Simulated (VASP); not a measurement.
In, 1 atom in the cell. Symmetry: Im-3m, No. 229, cubic system. Conventional cell: a = 3.701 Å, b = 3.701 Å, c = 3.701 Å, α = 90.00°, β = 90.00°, γ = 90.00°. Within 4.2 Å of In (site symmetry m-3m) lie 14 In at 3.21 to 3.70 Å. This isn't the form of In at room conditions, which is tetragonal.

| Quantity | Value |
| --- | --- |
| Program | VASP 6.6.1 |
| Task | relaxation of cell and atoms |
| Functional | MS2 |
| Potentials or basis | VASP PAW PBE potentials, release 64 (In_d) |
| Cutoff | 620 eV |
| k mesh | 14 × 14 × 14 |
| Occupations | gaussian, width 0.04 eV |
| Spin | no spin polarisation |
| Tolerance level | standard |
| Purpose | cell |
| Passes | 3 |
| Further INCAR settings | ALGO = Normal; EDIFF = 1e-07 |

Potentials or basis: VASP PAW PBE potentials, release 64 (In_d).

Launch:

```bash
$ cat potpaw_PBE.64/In_d/POTCAR > POTCAR
$ cp INCAR.step1 INCAR
$ cp POSCAR.step1 POSCAR
$ mpirun -np 2 vasp_std > vasp.out
$ cp CONTCAR POSCAR
$ mpirun -np 2 vasp_std > vasp.out
$ cp CONTCAR POSCAR
$ mpirun -np 2 vasp_std > vasp.out
$ cp CONTCAR POSCAR
$ cp INCAR.step4 INCAR
$ mpirun -np 2 vasp_std > vasp.out
```

Hardware: 2 MPI ranks on Intel(R) Xeon(R) Platinum 8488C (Sapphire Rapids), on a shared host.

Q: How long does it take, and how much memory?

A: It took 5.4 min on 2 MPI ranks on Intel(R) Xeon(R) Platinum 8488C (Sapphire Rapids) (shared host), peak memory 0.18 GiB a rank. Counts: k points 104, ion steps 4.
